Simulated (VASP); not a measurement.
# MgSe (I-4m2) in VASP: further runs

MgSe is run at these levels: PBE; tasks: single point.

Everything below comes from runs of VASP 6.6.1. Logs are shortened: lines on timing, memory, paths and dates and some standing lists are left out, and cuts for length are marked.

## 1. The cell of the first run

The structure is tetragonal, space group I-4m2 (No. 119). Conventional cell: a = 4.205 Å, b = 4.205 Å, c = 6.007 Å, α = 90.00°, β = 90.00°, γ = 90.00°. Mg (site symmetry -4m2) has 4 Se at 2.58 Å within 3.4 Å. Se (site symmetry -4m2) has 4 Mg at 2.58 Å within 3.4 Å.

## 2. Single point, PBE (uniaxial z strain +1.0%)

The input, INCAR:

```
SYSTEM = MgSe
ALGO = Normal
EDIFF = 1E-6
ENCUT = 600
GGA = PE
GGA_COMPAT = .False.
ISIF = 2
ISMEAR = -1
LASPH = .True.
LCHARG = .False.
LREAL = .False.
LWAVE = .False.
NBANDS = 11
NELM = 120
PREC = Accurate
SIGMA = 0.02
```

The input, KPOINTS:

```
k-points
0
Gamma
  8 8 8
  0 0 0
```

The input, POSCAR:

```
MgSe
1.0
    0.0000000000      2.9735414862      3.0032769011
    2.9735414862      0.0000000000      3.0032769011
    2.9735414862      2.9735414862      0.0000000000
Mg Se
1 1
Direct
    0.0000000000      0.0000000000      0.0000000000
    0.2500000000      0.2500000000      0.2500000000
```

Potentials or basis: VASP PAW PBE potentials, release 64 (Mg, Se).

Run with:

```bash
> cat potpaw_PBE.64/Mg/POTCAR potpaw_PBE.64/Se/POTCAR > POTCAR
> mpirun -np 1 vasp_std > vasp.out
```

OUTCAR:

```text
SYSTEM = MgSe
   EDIFF = 1E-6
   ENCUT = 600
   GGA = PE
   ISIF = 2
   ISMEAR = -1
   LASPH = .True.
   LREAL = .False.
   NELM = 120
   PREC = Accurate

 ion  position               nearest neighbor table
   1  0.000  0.000  0.000-   2 2.58   2 2.58   2 2.58   2 2.58
   2  0.250  0.250  0.250-   1 2.58   1 2.58   1 2.58   1 2.58

  LATTYP: Found a body centered tetragonal cell.
 ALAT       =     4.2052226981
 C/A-ratio  =     1.4283556980

  Lattice vectors:

 A1 = (  -2.9735414862,   0.0000000000,   3.0032769011)
 A2 = (   2.9735414862,   0.0000000000,   3.0032769011)
 A3 = (   0.0000000000,   2.9735414862,  -3.0032769011)

Analysis of symmetry for initial positions (statically):
=====================================================================
 Subroutine PRICEL returns:
 Original cell was already a primitive cell.

 Routine SETGRP: Setting up the symmetry group for a
 body centered tetragonal supercell.

 Subroutine GETGRP returns: Found  8 space group operations
 (whereof  8 operations were pure point group operations)
 out of a pool of 16 trial point group operations.

The static configuration has the point symmetry D_2d.

Analysis of symmetry for dynamics (positions and initial velocities):
=====================================================================
 Subroutine PRICEL returns:
 Original cell was already a primitive cell.

 Routine SETGRP: Setting up the symmetry group for a
 body centered tetragonal supercell.

 Subroutine GETGRP returns: Found  8 space group operations
 (whereof  8 operations were pure point group operations)
 out of a pool of 16 trial point group operations.

The dynamic configuration has the point symmetry D_2d.

 Subroutine INISYM returns: Found  8 space group operations
 (whereof  8 operations are pure point group operations),
 and found     1 'primitive' translations

----------------------------------------------------------------------------------------

                                     Primitive cell

  volume of cell :      53.1096

  direct lattice vectors                    reciprocal lattice vectors
     0.000000000  2.973541486  3.003276901    -0.168149663  0.168149663  0.166484815
     2.973541486  0.000000000  3.003276901     0.168149663 -0.168149663  0.166484815
     2.973541486  2.973541486  0.000000000     0.168149663  0.168149663 -0.166484815

  length of vectors
     4.226301115  4.226301115  4.205222698     0.290285743  0.290285743  0.290285743

  position of ions in fractional coordinates (direct lattice)
     0.000000000  0.000000000  0.000000000
     0.250000000  0.250000000  0.250000000

  ion indices of the primitive-cell ions
   primitive index   ion index
                 1           1
                 2           2

----------------------------------------------------------------------------------------

 KPOINTS: k-points

Automatic generation of k-mesh.
 Grid dimensions read from file:
 generate k-points for:    8    8    8

 Generating k-lattice:

  Cartesian coordinates                     Fractional coordinates (reciprocal lattice)
    -0.021018708  0.021018708  0.020810602     0.125000000 -0.000000000  0.000000000
     0.021018708 -0.021018708  0.020810602    -0.000000000  0.125000000  0.000000000
     0.021018708  0.021018708 -0.020810602     0.000000000  0.000000000  0.125000000

  Length of vectors
     0.036285718  0.036285718  0.036285718

  Shift w.r.t. Gamma in fractional coordinates (k-lattice)
     0.000000000  0.000000000  0.000000000

 Subroutine IBZKPT returns following result:
 ===========================================

 Found     59 irreducible k-points:

 Following reciprocal coordinates:
            Coordinates               Weight
  0.000000  0.000000  0.000000      1.000000
  0.125000  0.000000  0.000000      8.000000
  0.250000  0.000000  0.000000      8.000000
  0.375000  0.000000  0.000000      8.000000
  0.500000  0.000000  0.000000      4.000000
  0.125000  0.125000  0.000000      2.000000
[... 16 lines left out ...]
  0.250000  0.000000  0.125000     16.000000
  0.375000  0.000000  0.125000     16.000000
 [... further k-points ...]
   k-points           NKPTS =     59   k-points in BZ     NKDIM =     59   number of bands    NBANDS=     11
   number of dos      NEDOS =    301   number of ions     NIONS =      2
   total plane-waves  NPLWV =  46656
   dimension x,y,z NGX =    36 NGY =   36 NGZ =   36
   dimension x,y,z NGXF=    72 NGYF=   72 NGZF=   72
   ions per type =               1   1
   NGX,Y,Z   is equivalent  to a cutoff of  14.16, 14.16, 14.23 a.u.
   NGXF,Y,Z  is equivalent  to a cutoff of  28.32, 28.32, 28.46 a.u.
 SYSTEM =  MgSe
   PREC   = accura    normal or accurate (medium, high low for compatibility)
   ISTART =      0    job   : 0-new  1-cont  2-samecut
   ICHARG =      2    charge: 1-file 2-atom 10-const
   ISPIN  =      1    spin polarized calculation?
   LNONCOLLINEAR =      F non collinear calculations
   LSORBIT =      F    spin-orbit coupling
   LASPH  =      T    aspherical Exc in radial PAW
   ENCUT  =  600.0 eV  44.10 Ry    6.64 a.u.   8.44  8.44  8.40*2*pi/ulx,y,z
   NELM   =    120;   NELMIN=  2; NELMDL= -5     # of ELM steps
   EDIFF  = 0.1E-05   stopping-criterion for ELM
   LREAL  =      F    real-space projection
   EDIFFG = 0.1E-04   stopping-criterion for IOM
   NSW    =      0    number of steps for IOM
   IBRION =     -1    ionic relax: 0-MD 1-quasi-New 2-CG
   NFREE  =      0    steps in history (QN), initial steepest desc. (CG)
   ISIF   =      2    stress and relaxation
   ISYM   =      2    0-nonsym 1-usesym 2-fastsym
   POTIM  = 0.5000    time-step for ionic-motion
   TEBEG  =    0.0;   TEEND  =   0.0 temperature during run
   PSTRESS=    0.0 pullay stress
   NELECT =       8.0000    total number of electrons
   NUPDOWN=      -1.0000    fix difference up-down
   EMIN   =  10.00;   EMAX   =-10.00  energy-range for DOS
   EFERMI =   0.00;   METHOD = LEGACY
   ISMEAR =    -1;   SIGMA  =   0.02  broadening in eV -4-tet -1-fermi 0-gaus
   EFERMI_NEDOS =   21; number of points for ismear=-14 and -15
   IALGO  =     38    algorithm
   IMIX   =      4    mixing-type and parameters
     AMIX     =   0.40;   BMIX     =  1.00
     AMIX_MAG =   1.60;   BMIX_MAG =  1.00
  volume/ion in A,a.u.               =      26.55       179.20
  Fermi-wavevector in a.u.,A,eV,Ry     =   0.871058  1.646061 10.323310  0.758742
  Thomas-Fermi vector in A             =   1.990112
   LORBIT       =      0    0 simple, 1 ext, 2 COOP (PROOUT), +10 PAW based schemes
   GGA     = PE    functional components
   LHFCALC =     F    Hartree Fock is set to
   AEXX    =    0.0000 exact exchange contribution
   IVDW    =     0    specifies the selected vdW correction
   LEPSILON=     F    determine dielectric tensor
   LRPA    =     F    only Hartree local field effects (RPA)
 non-spin polarized calculation
  energy-cutoff  :      600.00
  volume of cell :       53.11
 maximum number of plane-waves:      1807
 NGX is ok and might be reduce to    36
   NGX = 17   NGY = 17   NGZ = 17

 number of electron       8.0000000 magnetization

 Free energy of the ion-electron system (eV)
  ---------------------------------------------------
  ext. energy  EPLUGINS =         0.00000000
  ---------------------------------------------------
  free energy    TOTEN  =        -7.51850167 eV

  energy without entropy =       -7.51850167  energy(sigma->0) =       -7.51850167

 E-fermi :   1.0297     XC(G=0):  -8.1447

 val. band max:        0.6199293995   @ k =   0.0000   0.0000   0.0000
 cond. band min:       3.2066198905   @ k =   0.0000   0.0000   0.0000
 fundamental gap:      2.5866904910
 Fermi energy:         1.0296568674

 k-point     1 :       0.0000    0.0000    0.0000
  band No.  band energies     occupation
      1     -10.9591      2.00000
      2       0.5923      2.00000
      3       0.6199      2.00000
      4       0.6199      2.00000
      5       3.2066      0.00000
      6       7.6964      0.00000
      7       7.7009      0.00000
      8       7.7009      0.00000
      9      10.7883      0.00000
     10      10.9552      0.00000
     11      12.2083      0.00000

 k-point     2 :       0.1250    0.0000    0.0000
  band No.  band energies     occupation
      1     -10.8880      2.00000
      2      -0.1544      2.00000
      3       0.5393      2.00000
      4       0.5630      2.00000
      5       3.9415      0.00000
      6       7.5294      0.00000
      7       7.8673      0.00000
      8       7.8773      0.00000
      9      10.2761      0.00000
     10      10.4024      0.00000
     11      12.2542      0.00000

 k-point     3 :       0.2500    0.0000    0.0000
  band No.  band energies     occupation
      1     -10.7055      2.00000
      2      -1.3399      2.00000
      3       0.3997      2.00000
      4       0.4354      2.00000
      5       4.7428      0.00000
      6       7.7267      0.00000
      7       7.9366      0.00000
      8       7.9888      0.00000
      9      10.2996      0.00000
     10      10.3328      0.00000
     11      11.4558      0.00000

 k-point     4 :       0.3750    0.0000    0.0000
  band No.  band energies     occupation
      1     -10.5051      2.00000
      2      -2.2280      2.00000
      3       0.2729      2.00000
      4       0.3193      2.00000
      5       4.8447      0.00000
      6       7.6354      0.00000
      7       7.7191      0.00000
      8       8.4885      0.00000
      9      11.4223      0.00000
     10      11.5243      0.00000
     11      11.5796      0.00000
[... 239 lines left out ...]
 k-point    22 :       0.1250    0.0000    0.1250
  band No.  band energies     occupation
      1     -10.8637      2.00000
      2      -0.1603      2.00000
      3       0.3973      2.00000
      4       0.4182      2.00000
      5       4.2112      0.00000
      6       7.1129      0.00000
      7       8.1179      0.00000
      8       8.1576      0.00000
      9       9.3931      0.00000
     10      11.0793      0.00000
     11      13.1793      0.00000

 k-point    23 :       0.2500    0.0000    0.1250
  band No.  band energies     occupation
      1     -10.7176      2.00000
      2      -1.0508      2.00000
      3       0.2241      2.00000
      4       0.2712      2.00000
      5       5.0276      0.00000
      6       6.8751      0.00000
      7       8.0424      0.00000
      8       8.4602      0.00000
      9       9.3688      0.00000
     10      11.1836      0.00000
     11      12.6769      0.00000

 k-point    24 :       0.3750    0.0000    0.1250
  band No.  band energies     occupation
      1     -10.5209      2.00000
      2      -1.9399      2.00000
      3       0.0488      2.00000
      4       0.1121      2.00000
      5       5.3263      0.00000
      6       7.0951      0.00000
      7       7.9589      0.00000
      8       8.2682      0.00000
      9      10.5567      0.00000
     10      12.1564      0.00000
     11      12.3101      0.00000

 [... further k-points ...]

------------------------ aborting loop because EDIFF is reached ----------------------------------------

  FORCE on cell =-STRESS in cart. coord.  units (eV):
  Direction    XX          YY          ZZ          XY          YZ          ZX
  --------------------------------------------------------------------------------------
  -------------------------------------------------------------------------------------
  Total        0.2223774      0.2223774      0.1610819      0.0000000      0.0000000      0.0000000
  in kB        6.7085384      6.7085384      4.8594133      0.0000000      0.0000000      0.0000000
  external PRESSURE =       6.0921634 kB  Pullay stress =       0.0000000 kB

 VOLUME and BASIS-vectors are now :
 -----------------------------------------------------------------------------
  energy-cutoff  :      600.00
  volume of cell :       53.11
      direct lattice vectors                 reciprocal lattice vectors
     0.000000000  2.973541486  3.003276901    -0.168149663  0.168149663  0.166484815
     2.973541486  0.000000000  3.003276901     0.168149663 -0.168149663  0.166484815
     2.973541486  2.973541486  0.000000000     0.168149663  0.168149663 -0.166484815

 POSITION                                       TOTAL-FORCE (eV/Angst)
 -----------------------------------------------------------------------------------
      0.00000      0.00000      0.00000         0.000000      0.000000      0.000000
      1.48677      1.48677      1.50164        -0.000000     -0.000000     -0.000000
 -----------------------------------------------------------------------------------
    total drift:                                0.000000      0.000000      0.000000

  FREE ENERGIE OF THE ION-ELECTRON SYSTEM (eV)
  ---------------------------------------------------
  free  energy   TOTEN  =        -7.5185016662 eV

  energy  without entropy=       -7.5185016662  energy(sigma->0) =       -7.51850167
```

Wall time 19 s (1 thread of Intel Xeon 6975P-C (Granite Rapids), shared host); peak memory 0.23 GiB.

What came out:

```yaml
Free_energy: -7.5185 eV
Pressure: 0.6 GPa
Band_gap_on_the_k_mesh: 2.59 eV
```

Levels at points of the mesh, in eV from the valence-band top:
```
           k point  band 1  band 2  band 3  band 4  band 5  band 6  band 7  band 8
(0.00, 0.00, 0.00)  -11.58   -0.03    0.00    0.00    2.59    7.08    7.08    7.08
(0.50, 0.00, 0.00)  -11.04   -3.18   -0.40   -0.35    4.18    6.87    6.95    8.13
(0.50, 0.50, 0.00)  -10.87   -2.94   -1.07   -1.07    3.45    4.92   10.54   11.21
(0.50, 0.00, 0.50)  -10.85   -2.90   -1.12   -1.12    3.43    4.84   10.64   11.08
```

Caveat: the cell differs from its parent crystal (uniaxial z strain +1.0%).

(Continued in part 2 of 2.)
